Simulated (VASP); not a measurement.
# CsBr (Pm-3m) in VASP: notebook

The runs below take CsBr through relaxation of cell and atoms, single point, with PBEsol.

All numbers are computed with VASP 6.6.1; they aren't measurements. Logs are shortened: lines on timing, memory, paths and dates and some standing lists are left out, and cuts for length are marked.

**1. The cell of the first run**

The structure is cubic, space group Pm-3m (No. 221). Conventional cell: a = 4.242 Å, b = 4.242 Å, c = 4.242 Å, α = 90.00°, β = 90.00°, γ = 90.00°. Within 4.8 Å of Cs (site symmetry m-3m) lie 8 Br at 3.67 Å and 6 Cs at 4.24 Å. Within 4.8 Å of Br (site symmetry m-3m) lie 8 Cs at 3.67 Å and 6 Br at 4.24 Å.

**2. Relaxation of cell and atoms, PBEsol, target pressure 25 GPa, at which the enthalpy is minimised**

Contents of INCAR:

```
PREC     = Accurate       # precision mode
ENCUT    = 500            # plane-wave cutoff, eV
EDIFF    = 1E-7           # SCF threshold, eV
ISMEAR   = 0              # smearing method
SIGMA    = 0.01           # smearing width, eV
LREAL    = F              # projectors in reciprocal space
LASPH    = T              # aspherical terms in the spheres
NELM     = 120            # most SCF steps
ALGO     = Normal         # electronic algorithm
ISIF     = 3              # what is computed and relaxed
LWAVE    = F              # write WAVECAR
LCHARG   = F              # write CHGCAR
GGA      = PS             # functional
IBRION   = 2              # ionic algorithm
NSW      = 80             # ionic steps
EDIFFG   = -0.001         # ionic threshold
PSTRESS  = 250.0        
GGA_COMPAT= F            
NELMIN   = 4
```

Contents of KPOINTS:

```
Automatic mesh
0
Gamma
  6 6 6
```

Contents of POSCAR:

```
CsBr
1.0
    4.2421675942      0.0000000000      0.0000000000
    0.0000000000      4.2421675942      0.0000000000
    0.0000000000      0.0000000000      4.2421675942
Cs Br
1 1
Direct
    0.0000000000      0.0000000000      0.0000000000
    0.5000000000      0.5000000000      0.5000000000
```

Potentials or basis: VASP PAW PBE potentials, release 64 (Cs_sv, Br).

Run with:

```bash
$ cat potpaw_PBE.64/Cs_sv/POTCAR potpaw_PBE.64/Br/POTCAR > POTCAR
$ mpirun -np 1 vasp_std > vasp.out
```

OUTCAR:

```text
PREC = Accurate
   ENCUT = 500
   EDIFF = 1E-7
   ISMEAR = 0
   LREAL = F
   LASPH = T
   NELM = 120
   ISIF = 3
   GGA = PS
   IBRION = 2
   NSW = 80
   EDIFFG = -0.001
   PSTRESS = 250.0
   NELMIN = 4

 ion  position               nearest neighbor table
   1  0.000  0.000  0.000-
   2  0.500  0.500  0.500-

  LATTYP: Found a simple cubic cell.
 ALAT       =     4.2421675942

  Lattice vectors:

 A1 = (   4.2421675942,   0.0000000000,   0.0000000000)
 A2 = (   0.0000000000,   4.2421675942,   0.0000000000)
 A3 = (   0.0000000000,   0.0000000000,   4.2421675942)

Analysis of symmetry for initial positions (statically):
=====================================================================
 Subroutine PRICEL returns:
 Original cell was already a primitive cell.

 Routine SETGRP: Setting up the symmetry group for a
 simple cubic supercell.

 Subroutine GETGRP returns: Found 48 space group operations
 (whereof 48 operations were pure point group operations)
 out of a pool of 48 trial point group operations.

The static configuration has the point symmetry O_h .

Analysis of symmetry for dynamics (positions and initial velocities):
=====================================================================
 Subroutine PRICEL returns:
 Original cell was already a primitive cell.

 Routine SETGRP: Setting up the symmetry group for a
 simple cubic supercell.

 Subroutine GETGRP returns: Found 48 space group operations
 (whereof 48 operations were pure point group operations)
 out of a pool of 48 trial point group operations.

The dynamic configuration has the point symmetry O_h .

 Subroutine INISYM returns: Found 48 space group operations
 (whereof 48 operations are pure point group operations),
 and found     1 'primitive' translations

----------------------------------------------------------------------------------------

                                     Primitive cell

  volume of cell :      76.3420

  direct lattice vectors                    reciprocal lattice vectors
     4.242167594  0.000000000  0.000000000     0.235728546  0.000000000  0.000000000
     0.000000000  4.242167594  0.000000000     0.000000000  0.235728546  0.000000000
     0.000000000  0.000000000  4.242167594     0.000000000  0.000000000  0.235728546

  length of vectors
     4.242167594  4.242167594  4.242167594     0.235728546  0.235728546  0.235728546

  position of ions in fractional coordinates (direct lattice)
     0.000000000  0.000000000  0.000000000
     0.500000000  0.500000000  0.500000000

  ion indices of the primitive-cell ions
   primitive index   ion index
                 1           1
                 2           2

----------------------------------------------------------------------------------------

 KPOINTS: Automatic mesh

Automatic generation of k-mesh.
 Grid dimensions read from file:
 generate k-points for:    6    6    6

 Generating k-lattice:

  Cartesian coordinates                     Fractional coordinates (reciprocal lattice)
     0.039288091  0.000000000  0.000000000     0.166666667  0.000000000  0.000000000
     0.000000000  0.039288091  0.000000000     0.000000000  0.166666667  0.000000000
     0.000000000  0.000000000  0.039288091     0.000000000  0.000000000  0.166666667

  Length of vectors
     0.039288091  0.039288091  0.039288091

  Shift w.r.t. Gamma in fractional coordinates (k-lattice)
     0.000000000  0.000000000  0.000000000

 Subroutine IBZKPT returns following result:
 ===========================================

 Found     20 irreducible k-points:

 Following reciprocal coordinates:
            Coordinates               Weight
  0.000000  0.000000  0.000000      1.000000
  0.166667  0.000000  0.000000      6.000000
  0.333333  0.000000  0.000000      6.000000
  0.500000  0.000000  0.000000      3.000000
  0.166667  0.166667  0.000000     12.000000
  0.333333  0.166667  0.000000     24.000000
[... 12 lines left out ...]
  0.500000  0.500000  0.333333      6.000000
  0.500000  0.500000  0.500000      1.000000
   k-points           NKPTS =     20   k-points in BZ     NKDIM =     20   number of bands    NBANDS=     12
   number of dos      NEDOS =    301   number of ions     NIONS =      2
   total plane-waves  NPLWV =  32768
   dimension x,y,z NGX =    32 NGY =   32 NGZ =   32
   dimension x,y,z NGXF=    64 NGYF=   64 NGZF=   64
   ions per type =               1   1
   NGX,Y,Z   is equivalent  to a cutoff of  12.54, 12.54, 12.54 a.u.
   NGXF,Y,Z  is equivalent  to a cutoff of  25.08, 25.08, 25.08 a.u.
 SYSTEM =  unknown system
   PREC   = accura    normal or accurate (medium, high low for compatibility)
   ISTART =      0    job   : 0-new  1-cont  2-samecut
   ICHARG =      2    charge: 1-file 2-atom 10-const
   ISPIN  =      1    spin polarized calculation?
   LNONCOLLINEAR =      F non collinear calculations
   LSORBIT =      F    spin-orbit coupling
   LASPH  =      T    aspherical Exc in radial PAW
   ENCUT  =  500.0 eV  36.75 Ry    6.06 a.u.   7.73  7.73  7.73*2*pi/ulx,y,z
   NELM   =    120;   NELMIN=  4; NELMDL= -5     # of ELM steps
   EDIFF  = 0.1E-06   stopping-criterion for ELM
   LREAL  =      F    real-space projection
   EDIFFG = -.1E-02   stopping-criterion for IOM
   NSW    =     80    number of steps for IOM
   IBRION =      2    ionic relax: 0-MD 1-quasi-New 2-CG
   NFREE  =      1    steps in history (QN), initial steepest desc. (CG)
   ISIF   =      3    stress and relaxation
   ISYM   =      2    0-nonsym 1-usesym 2-fastsym
   POTIM  = 0.5000    time-step for ionic-motion
   TEBEG  =    0.0;   TEEND  =   0.0 temperature during run
   PSTRESS=  250.0 pullay stress
   NELECT =      16.0000    total number of electrons
   NUPDOWN=      -1.0000    fix difference up-down
   EMIN   =  10.00;   EMAX   =-10.00  energy-range for DOS
   EFERMI =   0.00;   METHOD = LEGACY
   ISMEAR =     0;   SIGMA  =   0.01  broadening in eV -4-tet -1-fermi 0-gaus
   EFERMI_NEDOS =   21; number of points for ismear=-14 and -15
   IALGO  =     38    algorithm
   IMIX   =      4    mixing-type and parameters
     AMIX     =   0.40;   BMIX     =  1.00
     AMIX_MAG =   1.60;   BMIX_MAG =  1.00
  volume/ion in A,a.u.               =      38.17       257.59
  Fermi-wavevector in a.u.,A,eV,Ry     =   0.972434  1.837635 12.866060  0.945629
  Thomas-Fermi vector in A             =   2.102733
   LORBIT       =      0    0 simple, 1 ext, 2 COOP (PROOUT), +10 PAW based schemes
   GGA     = PS    functional components
   LHFCALC =     F    Hartree Fock is set to
   AEXX    =    0.0000 exact exchange contribution
   IVDW    =     0    specifies the selected vdW correction
   LEPSILON=     F    determine dielectric tensor
   LRPA    =     F    only Hartree local field effects (RPA)
 conjugate gradient relaxation of ions
 non-spin polarized calculation
 Gauss-broadening in eV      SIGMA  =   0.01
  energy-cutoff  :      500.00
  volume of cell :       76.34
 maximum number of plane-waves:      1956
 NGX is ok and might be reduce to    32
   NGX = 15   NGY = 15   NGZ = 15

--------------------------------------- Ionic step        1  -------------------------------------------

 number of electron      15.9999996 magnetization

 Free energy of the ion-electron system (eV)
  ---------------------------------------------------
  ext. energy  EPLUGINS =         0.00000000
  ---------------------------------------------------
  free energy    TOTEN  =        -6.34716650 eV

  energy without entropy =       -6.34716650  energy(sigma->0) =       -6.34716650

 E-fermi :  -0.1836     XC(G=0):  -8.4189

 val. band max:       -0.2472996587   @ k =   0.0000   0.0000   0.0000
 cond. band min:       4.1898137200   @ k =   0.0000   0.0000   0.0000
 fundamental gap:      4.4371133787
 Fermi energy:        -0.1836264420

 k-point     1 :       0.0000    0.0000    0.0000
  band No.  band energies     occupation
      1     -19.9672      2.00000
      2     -12.6787      2.00000
      3      -6.5291      2.00000
      4      -6.5291      2.00000
      5      -6.5291      2.00000
      6      -0.2473      2.00000
      7      -0.2473      2.00000
      8      -0.2473      2.00000
      9       4.1898      0.00000
     10       4.5058      0.00000
     11       4.5058      0.00000
     12       8.9456      0.00000
[... 318 lines left out ...]
  enthalpy is  TOTEN    =         5.5650586326 eV   P V=       11.9122251279

--------------------------------------- Ionic step        2  -------------------------------------------

 number of electron      16.0000000 magnetization

 E-fermi :  12.3100     XC(G=0): -13.6816

 val. band max:       12.0325137266   @ k =   0.3333   0.0000   0.0000
 cond. band min:      12.3198203203   @ k =   0.1667   0.1667   0.0000
 fundamental gap:      0.2873065937
 Fermi energy:        12.3100410751

 k-point     1 :       0.0000    0.0000    0.0000
  band No.  band energies     occupation
      1     -14.3488      2.00000
      2      -2.9150      2.00000
      3       2.1255      2.00000
      4       2.1255      2.00000
      5       2.1255      2.00000
      6      10.3431      2.00000
      7      10.3431      2.00000
      8      12.8227      0.00000
      9      12.8227      0.00000
     10      12.8227      0.00000
     11      21.7409      0.00000
     12      25.5888      0.00000
[... 350 lines left out ...]
  FREE ENERGIE OF THE ION-ELECTRON SYSTEM (eV)
  ---------------------------------------------------
  free  energy   TOTEN  =        -5.4143390946 eV

  energy  without entropy=       -5.4143390946  energy(sigma->0) =       -5.41433909

  enthalpy is  TOTEN    =         2.6222981687 eV   P V=        8.0366372633

[... ionic steps 4 to 13 ...]

--------------------------------------- Ionic step       14  -------------------------------------------

 number of electron      16.0000001 magnetization

------------------------ aborting loop because EDIFF is reached ----------------------------------------

  FORCE on cell =-STRESS in cart. coord.  units (eV):
  Direction    XX          YY          ZZ          XY          YZ          ZX
  --------------------------------------------------------------------------------------
  -------------------------------------------------------------------------------------
  Total        7.3898719      7.3898719      7.3898719     -0.0000000     -0.0000000      0.0000000
  in kB      245.3843300    245.3843300    245.3843300     -0.0000000     -0.0000000      0.0000000
  external PRESSURE =      -4.6156700 kB  Pullay stress =     250.0000000 kB
[... 61 lines left out ...]
  enthalpy is  TOTEN    =         2.5411772704 eV   P V=        7.5066640586

--------------------------------------- Ionic step       16  -------------------------------------------

 number of electron      16.0000001 magnetization

 Free energy of the ion-electron system (eV)
  ---------------------------------------------------
  ext. energy  EPLUGINS =         0.00000000
  ---------------------------------------------------
  free energy    TOTEN  =        -4.95793677 eV

  energy without entropy =       -4.95793677  energy(sigma->0) =       -4.95793677

 E-fermi :   3.6276     XC(G=0): -10.6751

 val. band max:        3.5286410885   @ k =   0.0000   0.0000   0.0000
 cond. band min:       6.6277954895   @ k =   0.0000   0.0000   0.0000
 fundamental gap:      3.0991544011
 Fermi energy:         3.6275921788

 k-point     1 :       0.0000    0.0000    0.0000
  band No.  band energies     occupation
      1     -16.8822      2.00000
      2     -10.0621      2.00000
      3      -2.9727      2.00000
      4      -2.9727      2.00000
      5      -2.9727      2.00000
      6       3.5286      2.00000
      7       3.5286      2.00000
      8       3.5286      2.00000
      9       6.6278      0.00000
     10       6.6278      0.00000
     11      10.4661      0.00000
     12      13.5542      0.00000
[... 312 lines left out ...]
  FREE ENERGIE OF THE ION-ELECTRON SYSTEM (eV)
  ---------------------------------------------------
  free  energy   TOTEN  =        -4.9579367682 eV

  energy  without entropy=       -4.9579367682  energy(sigma->0) =       -4.95793677

  enthalpy is  TOTEN    =         2.5411579969 eV   P V=        7.4990947651

 reached required accuracy - stopping structural energy minimisation
```

It took 2.4 min on 1 thread of AMD EPYC 7R13, shared host; peak memory 0.17 GiB.

Results:

- Free energy: -4.9579 eV
- Relaxed volume: 24.03 Å³/atom
- Relaxed cell: a = 3.636 Å, b = 3.636 Å, c = 3.636 Å, α = 90.00°, β = 90.00°, γ = 90.00°
- Space group after relaxing (to 0.1 Å): Pm-3m (No. 221)
- Energy change on relaxing (the run minimises the enthalpy): +694.6 meV/atom
- Ionic steps: 16
- Pressure after relaxing: 25.0 GPa
- Band gap on the k mesh: 3.10 eV

The path:
```
step  energy change (eV)  largest force (eV/Å)  pressure (GPa)  volume (Å³)
   1              0.0000                0.0000            0.06        76.34
   2             11.7747                0.0000          197.02        27.72
   3              0.9328                0.0000           17.84        51.50
   4              1.1848                0.0000           21.80        49.46
   5              1.3966                0.0000           25.11        48.01
   6              1.3226                0.0000           23.96        48.50
   7              1.3266                0.0000           24.02        48.47
   8              1.3385                0.0000           24.21        48.39
   9              1.3387                0.0000           24.21        48.39
  10              1.3394                0.0000           24.22        48.38
  11              1.3407                0.0000           24.24        48.38
  12              1.3434                0.0000           24.28        48.36
  13              1.3489                0.0000           24.37        48.32
  14              1.3597                0.0000           24.54        48.25
  15              1.3817                0.0000           24.88        48.11
  16              1.3892                0.0000           25.00        48.06
```

Final structure:
```xyz
2
Lattice="3.6357 0.0000 0.0000 0.0000 3.6357 0.0000 0.0000 0.0000 3.6357" Properties=species:S:1:pos:R:3 pbc="T T T"
Cs    0.0000    0.0000    3.6357
Br    1.8179    1.8179    1.8179
```

Caveat: the cell is relaxed towards a set pressure, so the run minimises the enthalpy, not the energy; the volume moved by over 15 % at a fixed basis, so the end points are rough; the PAW data sets were made with another functional, which shifts forces and pressure a little; spin-orbit coupling is left out, which moves the levels of the heavy elements.

**3. Single point, PBEsol**

Contents of INCAR:

```
SYSTEM = CsBr
PREC = Accurate ; ENCUT = 500
EDIFF = 1E-6 ; ISMEAR = 0
SIGMA = 0.02 ; LREAL = .FALSE.
LASPH = .TRUE. ; NELM = 120
ALGO = Normal ; ISIF = 2
LWAVE = .FALSE. ; LCHARG = .TRUE.
GGA = PS ; LELF = .TRUE.
LVHAR = .TRUE. ; NBANDS = 15
GGA_COMPAT = .FALSE.
```

Contents of KPOINTS:

```
regular mesh
0
G
  6 6 6
  0 0 0
```

Contents of POSCAR:

```
CsBr
1.0
    4.2402079932      0.0000000000      0.0000000000
    0.0000000000      4.2402079932      0.0000000000
    0.0000000000      0.0000000000      4.2402079932
Cs Br
1 1
Direct
    0.0000000000      0.0000000000      0.0000000000
    0.5000000000      0.5000000000      0.5000000000
```

Potentials or basis: VASP PAW PBE potentials, release 64 (Cs_sv, Br).

Run with:

```bash
$ cat potpaw_PBE.64/Cs_sv/POTCAR potpaw_PBE.64/Br/POTCAR > POTCAR
$ mpirun -np 1 vasp_std > vasp.out
```

Run time: 27 s. Hardware: 1 thread of AMD EPYC 7R13, shared host; peak memory 0.15 GiB.

Results (log left out):

| Quantity | Value |
| --- | --- |
| Free energy | -6.3471 eV |
| Pressure | 0.1 GPa |
| Band gap on the k mesh | 4.44 eV |

Levels at points of the mesh, in eV from the valence-band top:
```tsv
k point	band 5	band 6	band 7	band 8	band 9	band 10	band 11	band 12
(0.00, 0.00, 0.00)	-6.28	0.00	0.00	0.00	4.44	4.75	4.75	9.20
(0.50, 0.00, 0.00)	-6.15	-1.45	-0.25	-0.25	5.83	7.36	7.78	8.16
(0.50, 0.50, 0.00)	-6.08	-0.60	-0.60	-0.02	5.15	5.39	7.18	7.18
(0.50, 0.50, 0.50)	-6.73	-1.30	-1.30	-1.30	8.41	8.41	8.41	9.19
```

Caveat: the PAW data sets were made with another functional, which shifts forces and pressure a little; spin-orbit coupling is left out, which moves the levels of the heavy elements.

**4. Single point, PBEsol**

This run uses another cell than the first one, of 41.24 Å³/atom.

Contents of INCAR:

```
SYSTEM = CsBr
PREC = Accurate
ENCUT = 500
EDIFF = 1E-6
ISMEAR = 0
SIGMA = 0.01
LREAL = .False.
LASPH = .True.
NELM = 120
ALGO = Normal
ISIF = 2
LWAVE = .False.
LCHARG = .False.
GGA = PS
NBANDS = 15
GGA_COMPAT = .False.
```

Contents of KPOINTS:

```
regular mesh
0
Gamma
  6 6 6
  0 0 0
```

Contents of POSCAR:

```
CsBr
1.0
    4.3529235825      0.0000000000      0.0000000000
    0.0000000000      4.3529235825      0.0000000000
    0.0000000000      0.0000000000      4.3529235825
Cs Br
1 1
Direct
    0.0000000000      0.0000000000      0.0000000000
    0.5000000000      0.5000000000      0.5000000000
```

Run with:

```bash
$ cat potpaw_PBE.64/Cs_sv/POTCAR potpaw_PBE.64/Br/POTCAR > POTCAR
$ mpirun -np 1 vasp_std > vasp.out
```

Wall time 23 s (1 thread of AMD EPYC 7R13, shared host); peak memory 0.15 GiB.

The run converged. Its results:

- Free energy: -6.3289 eV
- Pressure: -1.0 GPa
- Band gap on the k mesh: 4.15 eV (least direct gap 4.17 eV)

Levels at points of the mesh, in eV from the valence-band top:
| k point | band 5 | band 6 | band 7 | band 8 | band 9 | band 10 | band 11 | band 12 |
| --- | --- | --- | --- | --- | --- | --- | --- | --- |
| (0.00, 0.00, 0.00) | -6.42 | -0.02 | -0.02 | -0.02 | 4.15 | 4.85 | 4.85 | 8.95 |
| (0.50, 0.00, 0.00) | -6.33 | -1.28 | -0.20 | -0.20 | 5.82 | 6.98 | 7.34 | 8.18 |
| (0.50, 0.50, 0.00) | -6.27 | -0.58 | -0.58 | 0.00 | 5.11 | 5.34 | 7.11 | 7.11 |
| (0.50, 0.50, 0.50) | -6.79 | -1.11 | -1.11 | -1.11 | 8.04 | 8.04 | 8.04 | 8.81 |

Caveat: the PAW data sets were made with another functional, which shifts forces and pressure a little; spin-orbit coupling is left out, which moves the levels of the heavy elements. A k mesh can miss the band edges.

**5. Single point, PBEsol**

This run uses another cell than the first one, of 41.24 Å³/atom.

Contents of INCAR:

```
  PREC = Accurate
  ENCUT = 500
  EDIFF = 1E-6
  ISMEAR = 0
  SIGMA = 0.01
  LREAL = F
  LASPH = T
  NELM = 120
  ALGO = Normal
  ISIF = 2
  LWAVE = F
  LCHARG = T
  GGA = PS
  LELF = T
  LVHAR = T
  NBANDS = 15
  GGA_COMPAT = F
```

Contents of KPOINTS:

```
Automatic mesh
0
Gamma
  6 6 6
```

POSCAR is that of step 4.

Run with:

```bash
$ cat potpaw_PBE.64/Cs_sv/POTCAR potpaw_PBE.64/Br/POTCAR > POTCAR
$ mpirun -np 1 vasp_std > vasp.out
```

Wall time 31 s (1 thread of AMD EPYC 7R13, shared host); peak memory 0.15 GiB.

The run converged. Its results:

```
Free energy            : -6.3289 eV
Pressure               : -1.0 GPa
Band gap on the k mesh : 4.15 eV (least direct gap 4.17 eV)
```

Levels at points of the mesh, in eV from the valence-band top:
```tsv
k point	band 6	band 7	band 8	band 9	band 10	band 11
(0.00, 0.00, 0.00)	-0.02	-0.02	-0.02	4.15	4.85	4.85
(0.50, 0.00, 0.00)	-1.28	-0.20	-0.20	5.82	6.98	7.34
(0.50, 0.50, 0.00)	-0.58	-0.58	0.00	5.11	5.34	7.11
(0.50, 0.50, 0.50)	-1.11	-1.11	-1.11	8.04	8.04	8.04
```

Caveat: the PAW data sets were made with another functional, which shifts forces and pressure a little; spin-orbit coupling is left out, which moves the levels of the heavy elements. A k mesh can miss the band edges.

(Part 1 of 2 ends here.)
